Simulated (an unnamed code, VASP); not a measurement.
One calculation of MoS2, two programs

File INCAR:

```
PREC = Accurate
ENCUT = 400
EDIFF = 1E-6
ISMEAR = 0
SIGMA = 0.04
LREAL = False
LASPH = True
NELM = 120
ALGO = Normal
ISIF = 2
LWAVE = False
LCHARG = False
LDIPOL = True
IDIPOL = 3
DIPOL = 0.5 0.5 0.374
GGA = CA
NBANDS = 20
GGA_COMPAT = False
NELMDL = -8
```

File KPOINTS:

```
regular mesh
0
Gamma
  12 12 1
```

The input POSCAR:

```
MoS2
1.0
    3.1506981807      0.0000000000      0.0000000000
   -1.5753490903      2.7285846641      0.0000000000
    0.0000000000      0.0000000000     24.3200000000
S Mo
2 1
Direct
    0.6666666667      0.3333333333      0.3108929957
    0.6666666667      0.3333333333      0.4377953341
    0.3333333333      0.6666666667      0.3742790787
```

Input for the unnamed code:

```yaml
crystal:
  lattice:
    - [3.1506981807, 0.0, 0.0]
    - [-1.5753490903, 2.7285846641, 0.0]
    - [0.0, 0.0, 24.32]
  atoms:
    - { symbol: S, position: [0.6666666667, 0.3333333333, 0.3108929957] }
    - { symbol: Mo, position: [0.3333333333, 0.6666666667, 0.3742790787] }
    - { symbol: S, position: [0.6666666667, 0.3333333333, 0.4377953341] }
basis:
  ecutwfc: 420
kpoints:
  mp_grid: { grid: [12, 12, 1] }
hamiltonian:
  xc: lda
  pseudopotentials: { kind: paw, paw: { folder: soft_1 } }
scf:
  occupations: { method: gaussian, width: 0.04 }
  n_extra_bands: 7
  max_iter: 160
output:
  forces: true
  eigenvalues: true
  write_density: true
  write_potential: true
  elf: true
  volumetric_format: npy
efield:
  axis: 3
  dipole_correction: true
```

Alike in both runs: task single point; functional LDA; k mesh 12 × 12 × 1; occupations gaussian, width 0.04 eV; no spin polarisation.

|  | VASP | unnamed code |
| --- | --- | --- |
| version | VASP 6.6.1 | unnamed code |
| potentials or method | VASP PAW LDA potentials, release 64 (S, Mo_sv), cutoff 400 eV | scalar-relativistic, plane waves, PAW |
| valence electrons in the cell | 26 | 26 |

|  | VASP | unnamed code | unnamed code less VASP |
| --- | --- | --- | --- |
| gap on the k mesh at the Fermi level (eV) | 1.73 | 1.72 | -0.012 |
| least direct gap on the mesh (eV) | 1.75 | 1.74 | -0.007 |
| rms of the force components (eV/Å) | 0.021 | 0.023 | +0.0019 |

LDA's correlation is that of Perdew and Zunger in VASP and of Perdew and Wang (1992) in the unnamed code. The unnamed code's warnings: xc potential rough in thin density.

How long it took:

- unnamed code: 3.8 s of wall time on 2 threads of an AMD EPYC 7R43 (Zen 3), started by `dft run input.yaml --threads 2 --pin off --max-ram 5120MiB --backend cpu --events-out ev --progress --plain --runs-dir out`.

Each run was timed once on a host shared with other jobs, which can slow it. A time includes anything else that the run computed. The unnamed code was a development build. These times show the scale of the cost.
